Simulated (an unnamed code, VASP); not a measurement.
## ScAl2: VASP beside the unnamed code

INCAR

```
  PREC = Accurate
  ENCUT = 520
  EDIFF = 1E-6
  ISMEAR = 0
  SIGMA = 0.1
  LREAL = False
  LASPH = True
  NELM = 100
  ALGO = Normal
  ISIF = 2
  LWAVE = False
  LCHARG = False
  GGA = PE
  NBANDS = 16
```

The input KPOINTS:

```
regular mesh
0
Gamma
  18 18 18
```

POSCAR

```
ScAl2
1.0
    2.7152785348     -1.5678069712      0.0038553286
    2.7152785348      1.5678069712      0.0038553286
   -1.8194247496      0.0000000000      6.8089637296
Sc Al
1 2
Direct
    0.0000000000      0.0000000000      0.0000000000
    0.7812551833      0.7812551833      0.3442191843
    0.2187448167      0.2187448167      0.6557808157
```

Input for the unnamed code:

```yaml
crystal:
  lattice:
    - [2.7152785348, -1.5678069712, 0.0038553286]
    - [2.7152785348, 1.5678069712, 0.0038553286]
    - [-1.8194247496, 0.0, 6.8089637296]
  atoms:
    - { symbol: Sc, position: [0.0, 0.0, 0.0] }
    - { symbol: Al, position: [0.7812551833, 0.7812551833, 0.3442191843] }
    - { symbol: Al, position: [0.2187448167, 0.2187448167, 0.6557808157] }
basis:
  ecutwfc: 420
kpoints:
  mp_grid: { grid: [18, 18, 18] }
  band_path:
    path:
      - [[0.0, 0.0, 0.0], [-0.33923169, 0.33923169, 0.0]]
      - [[-0.66076831, -0.33923169, 0.0], [-0.5, -0.5, 0.0], [0.0, 0.0, 0.0], [-0.5, -0.5, 0.5], [-0.67842339, -0.32157661, 0.5]]
      - [[-0.32157661, 0.32157661, 0.5], [0.0, 0.0, 0.5], [0.0, 0.0, 0.0]]
      - [[-0.5, 0.0, 0.5], [0.0, 0.0, 0.0], [-0.5, 0.0, 0.0]]
    npoints: 14
hamiltonian:
  xc: pbe
scf:
  occupations: { method: gaussian, width: 0.1 }
  n_extra_bands: 7
output:
  forces: true
  stress: true
  eigenvalues: true
  populations: true
  dos: { projected: true, de: 0.02, nscf_kmesh: { grid: [22, 22, 22] } }
  bader: true
  write_density: true
  write_potential: true
  elf: true
  volumetric_format: npy
```

Alike in both runs: task single point; functional PBE; k mesh 18 × 18 × 18; occupations gaussian, width 0.1 eV; no spin polarisation.

```csv
,VASP,unnamed code
version,VASP 6.6.1,unnamed code
potentials or method,"VASP PAW PBE potentials, release 64 (Sc_sv, Al), cutoff 520 eV","scalar-relativistic, plane waves, PAW"
valence electrons in the cell,17,17
```

|  | VASP | unnamed code | unnamed code less VASP |
| --- | --- | --- | --- |
| gap on the k mesh at the Fermi level (eV) | none | none | - |
| pressure (GPa) | 0.0 | 0.0 | -0.03 |
| rms of the force components (eV/Å) | 0.008 | 0.003 | -0.0050 |

Atom by atom the forces differ by 0.005 eV/Å (rms over components). A gap of «none» marks a metal or a gap that the smearing closes. The functional is the same, so the differences come from potentials, cutoffs and numerics.

Run times:

- unnamed code: 184 s of wall time on 1 thread of an Arm Neoverse V1, started by `dft run input.yaml --threads 1 --pin off --max-ram 2048MiB --backend cpu --events-out ev --progress --plain --runs-dir out`.

Each run was timed once on a shared host, so it is rough. A time includes anything else that the run computed. The unnamed code was a development build. These times show the scale of the cost.
